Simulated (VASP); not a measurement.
Input of a VASP 6.6.1 run:

The input INCAR:

```
PREC = Accurate
ENCUT = 520
EDIFF = 1E-8
ISMEAR = -1
SIGMA = 0.05
LREAL = False
LASPH = True
NELM = 150
ALGO = Normal
ISIF = 2
LWAVE = False
LCHARG = False
ISPIN = 2
MAGMOM = 2 0
LORBIT = 11
LMAXMIX = 4
GGA = PS
LEFG = True
NBANDS = 19
```

File KPOINTS:

```
regular mesh
0
Gamma
  19 19 19
```

File POSCAR:

```
NiO
1.0
    0.0000000000      2.0950300000      2.0950300000
    2.0950300000      0.0000000000      2.0950300000
    2.0950300000      2.0950300000      0.0000000000
Ni O
1 1
Direct
    0.0000000000      0.0000000000      0.0000000000
    0.5000000000      0.5000000000      0.5000000000
```

Potentials or basis: VASP PAW PBE potentials, release 64 (Ni, O).

Run with:

```bash
$ cat potpaw_PBE.64/Ni/POTCAR potpaw_PBE.64/O/POTCAR > POTCAR
$ mpirun -np 1 vasp_std > vasp.out
```

(1) Estimate the net moment.

(2) Predict the site moments.

(3) What does it give for the pressure?

Answers

(1) 1.45 μB per cell.

(2) Ni +1.20; O +0.21 μB.

(3) -9.4 GPa.

Caveat: the cell stands under tension; the PAW data sets were made with another functional, which shifts forces and pressure a little; a cell with one magnetic atom can't hold antiferromagnetic order, which such compounds often take.

The VASP run behind this (2 atoms in its input) needed 1.8 min of wall time on one MPI rank of Intel Xeon Platinum 8488C (Sapphire Rapids). The host was shared, so the time is rough.
